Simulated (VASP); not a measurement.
# Lu (Im-3m) in VASP: single point with PBEsol

Aim: the single point of Lu with PBEsol.

Program: VASP 6.6.1. These are calculated values, not measurements. Logs are shortened: lines on timing, memory, paths and dates and some standing lists are left out, and cuts for length are marked.

### Step 1. The cell of the first run

The structure is cubic, space group Im-3m (No. 229). Conventional cell: a = 3.824 Å, b = 3.824 Å, c = 3.824 Å, α = 90.00°, β = 90.00°, γ = 90.00°. Lu (site symmetry m-3m) has 14 Lu at 3.31 to 3.82 Å within 4.4 Å.

This isn't the form of Lu at room conditions, which is hcp.

### Step 2. Single point, PBEsol

Contents of INCAR:

```
ALGO = Normal
EDIFF = 1E-6
ENCUT = 600
GGA = PS
GGA_COMPAT = False
ISIF = 2
ISMEAR = -1
LASPH = True
LCHARG = False
LREAL = False
LWAVE = False
NBANDS = 18
NELM = 120
PREC = Accurate
SIGMA = 0.1
```

Contents of KPOINTS:

```
k-points
0
Gamma
  11 11 11
```

Contents of POSCAR:

```
Lu
1.0
   -1.9122036356      1.9122036356      1.9122036356
    1.9122036356     -1.9122036356      1.9122036356
    1.9122036356      1.9122036356     -1.9122036356
Lu
1
Direct
    0.0000000000      0.0000000000      0.0000000000
```

Potentials or basis: VASP PAW PBE potentials, release 64 (Lu).

The run is started by

```bash
> cat potpaw_PBE.64/Lu/POTCAR > POTCAR
> mpirun -np 1 vasp_std > vasp.out
```

OUTCAR:

```text
EDIFF = 1E-6
   ENCUT = 600
   GGA = PS
   ISIF = 2
   ISMEAR = -1
   LASPH = True
   LREAL = False
   NELM = 120
   PREC = Accurate

 ion  position               nearest neighbor table
   1  0.000  0.000  0.000-

  LATTYP: Found a body centered cubic cell.
 ALAT       =     3.8244072712

  Lattice vectors:

 A1 = (  -1.9122036356,   1.9122036356,   1.9122036356)
 A2 = (   1.9122036356,  -1.9122036356,   1.9122036356)
 A3 = (   1.9122036356,   1.9122036356,  -1.9122036356)

Analysis of symmetry for initial positions (statically):
=====================================================================
 Subroutine PRICEL returns:
 Original cell was already a primitive cell.

 Routine SETGRP: Setting up the symmetry group for a
 body centered cubic supercell.

 Subroutine GETGRP returns: Found 48 space group operations
 (whereof 48 operations were pure point group operations)
 out of a pool of 48 trial point group operations.

The static configuration has the point symmetry O_h .

Analysis of symmetry for dynamics (positions and initial velocities):
=====================================================================
 Subroutine PRICEL returns:
 Original cell was already a primitive cell.

 Routine SETGRP: Setting up the symmetry group for a
 body centered cubic supercell.

 Subroutine GETGRP returns: Found 48 space group operations
 (whereof 48 operations were pure point group operations)
 out of a pool of 48 trial point group operations.

The dynamic configuration has the point symmetry O_h .

 Subroutine INISYM returns: Found 48 space group operations
 (whereof 48 operations are pure point group operations),
 and found     1 'primitive' translations

----------------------------------------------------------------------------------------

                                     Primitive cell

  volume of cell :      27.9681

  direct lattice vectors                    reciprocal lattice vectors
    -1.912203636  1.912203636  1.912203636     0.000000000  0.261478428  0.261478428
     1.912203636 -1.912203636  1.912203636     0.261478428  0.000000000  0.261478428
     1.912203636  1.912203636 -1.912203636     0.261478428  0.261478428  0.000000000

  length of vectors
     3.312033851  3.312033851  3.312033851     0.369786339  0.369786339  0.369786339

  position of ions in fractional coordinates (direct lattice)
     0.000000000  0.000000000  0.000000000

  ion indices of the primitive-cell ions
   primitive index   ion index
                 1           1

----------------------------------------------------------------------------------------

 KPOINTS: k-points

Automatic generation of k-mesh.
 Grid dimensions read from file:
 generate k-points for:   11   11   11

 Generating k-lattice:

  Cartesian coordinates                     Fractional coordinates (reciprocal lattice)
     0.000000000  0.023770766  0.023770766     0.090909091  0.000000000  0.000000000
     0.023770766  0.000000000  0.023770766     0.000000000  0.090909091  0.000000000
     0.023770766  0.023770766  0.000000000     0.000000000  0.000000000  0.090909091

  Length of vectors
     0.033616940  0.033616940  0.033616940

  Shift w.r.t. Gamma in fractional coordinates (k-lattice)
     0.000000000  0.000000000  0.000000000

 Subroutine IBZKPT returns following result:
 ===========================================

 Found     56 irreducible k-points:

 Following reciprocal coordinates:
            Coordinates               Weight
  0.000000  0.000000  0.000000      1.000000
  0.090909  0.000000  0.000000     12.000000
  0.181818  0.000000  0.000000     12.000000
  0.272727  0.000000  0.000000     12.000000
  0.363636  0.000000  0.000000     12.000000
  0.454545  0.000000  0.000000     12.000000
[... 16 lines left out ...]
  0.272727  0.181818  0.090909     48.000000
  0.363636  0.181818  0.090909     24.000000
 [... further k-points ...]
   k-points           NKPTS =     56   k-points in BZ     NKDIM =     56   number of bands    NBANDS=     18
   number of dos      NEDOS =    301   number of ions     NIONS =      1
   total plane-waves  NPLWV =  21952
   dimension x,y,z NGX =    28 NGY =   28 NGZ =   28
   dimension x,y,z NGXF=    56 NGYF=   56 NGZF=   56
   ions per type =               1
   NGX,Y,Z   is equivalent  to a cutoff of  14.05, 14.05, 14.05 a.u.
   NGXF,Y,Z  is equivalent  to a cutoff of  28.11, 28.11, 28.11 a.u.
 SYSTEM =  unknown system
   PREC   = accura    normal or accurate (medium, high low for compatibility)
   ISTART =      0    job   : 0-new  1-cont  2-samecut
   ICHARG =      2    charge: 1-file 2-atom 10-const
   ISPIN  =      1    spin polarized calculation?
   LNONCOLLINEAR =      F non collinear calculations
   LSORBIT =      F    spin-orbit coupling
   LASPH  =      T    aspherical Exc in radial PAW
   ENCUT  =  600.0 eV  44.10 Ry    6.64 a.u.   6.61  6.61  6.61*2*pi/ulx,y,z
   NELM   =    120;   NELMIN=  2; NELMDL= -5     # of ELM steps
   EDIFF  = 0.1E-05   stopping-criterion for ELM
   LREAL  =      F    real-space projection
   EDIFFG = 0.1E-04   stopping-criterion for IOM
   NSW    =      0    number of steps for IOM
   IBRION =     -1    ionic relax: 0-MD 1-quasi-New 2-CG
   NFREE  =      0    steps in history (QN), initial steepest desc. (CG)
   ISIF   =      2    stress and relaxation
   ISYM   =      2    0-nonsym 1-usesym 2-fastsym
   POTIM  = 0.5000    time-step for ionic-motion
   TEBEG  =    0.0;   TEEND  =   0.0 temperature during run
   PSTRESS=    0.0 pullay stress
   NELECT =      25.0000    total number of electrons
   NUPDOWN=      -1.0000    fix difference up-down
   EMIN   =  10.00;   EMAX   =-10.00  energy-range for DOS
   EFERMI =   0.00;   METHOD = LEGACY
   ISMEAR =    -1;   SIGMA  =   0.10  broadening in eV -4-tet -1-fermi 0-gaus
   EFERMI_NEDOS =   21; number of points for ismear=-14 and -15
   IALGO  =     38    algorithm
   IMIX   =      4    mixing-type and parameters
     AMIX     =   0.40;   BMIX     =  1.00
     AMIX_MAG =   1.60;   BMIX_MAG =  1.00
  volume/ion in A,a.u.               =      27.97       188.74
  Fermi-wavevector in a.u.,A,eV,Ry     =   1.577008  2.980114 33.837087  2.486956
  Thomas-Fermi vector in A             =   2.677755
   LORBIT       =      0    0 simple, 1 ext, 2 COOP (PROOUT), +10 PAW based schemes
   GGA     = PS    functional components
   LHFCALC =     F    Hartree Fock is set to
   AEXX    =    0.0000 exact exchange contribution
   IVDW    =     0    specifies the selected vdW correction
   LEPSILON=     F    determine dielectric tensor
   LRPA    =     F    only Hartree local field effects (RPA)
 non-spin polarized calculation
  energy-cutoff  :      600.00
  volume of cell :       27.97
 maximum number of plane-waves:       959
   NGX = 13   NGY = 13   NGZ = 13

 number of electron      25.0000004 magnetization

 Free energy of the ion-electron system (eV)
  ---------------------------------------------------
  ext. energy  EPLUGINS =         0.00000000
  ---------------------------------------------------
  free energy    TOTEN  =        -4.83533264 eV

  energy without entropy =       -4.76656045  energy(sigma->0) =       -4.80094654

 E-fermi :   2.3918     XC(G=0): -10.9776

 val. band max:        2.3477650190   @ k =   0.2727   0.2727   0.0909
 cond. band min:       2.4318225584   @ k =  -0.3636   0.4545   0.0909
 fundamental gap:      0.0840575394
 Fermi energy:         2.3918263369

 k-point     1 :       0.0000    0.0000    0.0000
  band No.  band energies     occupation
      1     -53.8956      2.00000
      2     -24.2809      2.00000
      3     -24.2809      2.00000
      4     -24.2809      2.00000
      5      -3.8832      2.00000
      6      -2.6723      2.00000
[... 10 lines left out ...]
     17       6.8873      0.00000
     18      14.3008      0.00000

 k-point     2 :       0.0909    0.0000    0.0000
  band No.  band energies     occupation
      1     -53.8926      2.00000
      2     -24.3289      2.00000
      3     -24.2961      2.00000
      4     -24.2811      2.00000
      5      -3.6307      2.00000
      6      -2.6699      2.00000
[... 10 lines left out ...]
     17       6.8862      0.00000
     18      14.5631      0.00000

 k-point     3 :       0.1818    0.0000    0.0000
  band No.  band energies     occupation
      1     -53.8843      2.00000
      2     -24.4553      2.00000
      3     -24.3365      2.00000
      4     -24.2815      2.00000
      5      -2.9193      2.00000
      6      -2.6646      2.00000
[... 10 lines left out ...]
     17       6.9250      0.00000
     18      14.8275      0.00000

 k-point     4 :       0.2727    0.0000    0.0000
  band No.  band energies     occupation
      1     -53.8734      2.00000
      2     -24.6159      2.00000
      3     -24.3889      2.00000
      4     -24.2820      2.00000
      5      -2.6605      2.00000
      6      -2.6373      2.00000
[... 10 lines left out ...]
     17       7.0775      0.00000
     18      13.9752      0.00000

 k-point     5 :       0.3636    0.0000    0.0000
  band No.  band energies     occupation
      1     -53.8634      2.00000
      2     -24.7588      2.00000
      3     -24.4365      2.00000
      4     -24.2826      2.00000
      5      -2.6604      2.00000
      6      -2.6341      2.00000
[... 10 lines left out ...]
     17       8.2069      0.00000
     18      12.5091      0.00000

 k-point     6 :       0.4545    0.0000    0.0000
  band No.  band energies     occupation
      1     -53.8575      2.00000
      2     -24.8418      2.00000
      3     -24.4646      2.00000
      4     -24.2829      2.00000
      5      -2.6619      2.00000
      6      -2.6459      2.00000
[... 307 lines left out ...]
 k-point    21 :      -0.0909    0.0909    0.0909
  band No.  band energies     occupation
      1     -53.8895      2.00000
      2     -24.3443      2.00000
      3     -24.3114      2.00000
      4     -24.3114      2.00000
      5      -3.3829      2.00000
      6      -2.6693      2.00000
[... 10 lines left out ...]
     17       7.2094      0.00000
     18      15.2439      0.00000

 k-point    22 :       0.1818    0.1818    0.0909
  band No.  band energies     occupation
      1     -53.8629      2.00000
      2     -24.7231      2.00000
      3     -24.4246      2.00000
      4     -24.3549      2.00000
      5      -2.6454      2.00000
      6      -2.6382      2.00000
[... 10 lines left out ...]
     17       8.8214      0.00000
     18      11.8153      0.00000

 k-point    23 :       0.2727    0.1818    0.0909
  band No.  band energies     occupation
      1     -53.8571      2.00000
      2     -24.7493      2.00000
      3     -24.5005      2.00000
      4     -24.3683      2.00000
      5      -2.6513      2.00000
      6      -2.6363      2.00000
[... 10 lines left out ...]
     17       9.4217      0.00000
     18      10.5719      0.00000

 k-point    24 :       0.3636    0.1818    0.0909
  band No.  band energies     occupation
      1     -53.8550      2.00000
      2     -24.7501      2.00000
      3     -24.5391      2.00000
      4     -24.3719      2.00000
      5      -2.6519      2.00000
      6      -2.6370      2.00000
[... 10 lines left out ...]
     17       8.8671      0.00000
     18      10.9947      0.00000

 [... further k-points ...]

------------------------ aborting loop because EDIFF is reached ----------------------------------------

  FORCE on cell =-STRESS in cart. coord.  units (eV):
  Direction    XX          YY          ZZ          XY          YZ          ZX
  --------------------------------------------------------------------------------------
  -------------------------------------------------------------------------------------
  Total        0.0341889      0.0341889      0.0341889     -0.0000000     -0.0000000      0.0000000
  in kB        1.9585418      1.9585418      1.9585418     -0.0000000     -0.0000000      0.0000000
  external PRESSURE =       1.9585418 kB  Pullay stress =       0.0000000 kB

 VOLUME and BASIS-vectors are now :
 -----------------------------------------------------------------------------
  energy-cutoff  :      600.00
  volume of cell :       27.97
      direct lattice vectors                 reciprocal lattice vectors
    -1.912203636  1.912203636  1.912203636     0.000000000  0.261478428  0.261478428
     1.912203636 -1.912203636  1.912203636     0.261478428  0.000000000  0.261478428
     1.912203636  1.912203636 -1.912203636     0.261478428  0.261478428  0.000000000

 POSITION                                       TOTAL-FORCE (eV/Angst)
 -----------------------------------------------------------------------------------
      0.00000      0.00000      0.00000        -0.000000      0.000000      0.000000
 -----------------------------------------------------------------------------------
    total drift:                               -0.000000     -0.000000     -0.000000

  FREE ENERGIE OF THE ION-ELECTRON SYSTEM (eV)
  ---------------------------------------------------
  free  energy   TOTEN  =        -4.8353326368 eV

  energy  without entropy=       -4.7665604457  energy(sigma->0) =       -4.80094654
```

It took 51 s on 1 thread of Intel Xeon (Emerald Rapids), shared host; peak memory 0.19 GiB.

What came out:

```yaml
Free_energy: -4.8353 eV
Pressure: 0.2 GPa
Band_gap_on_the_k_mesh: zero (an odd number of electrons rules out a gap without spin polarisation)
```

Levels at points of the mesh, in eV from the Fermi level:
```csv
k point,band 8,band 9,band 10,band 11,band 12,band 13,band 14,band 15,band 16,band 17
"(0.00, 0.00, 0.00)",-5.06,-4.96,-4.96,-4.96,-4.94,2.14,2.14,2.14,4.50,4.50
```

Caveat: the PAW data sets were made with another functional, which shifts forces and pressure a little; spin-orbit coupling is left out, which moves the levels of the heavy elements.

The gap in the log of VASP goes by the Fermi energy; the results here count the filled bands.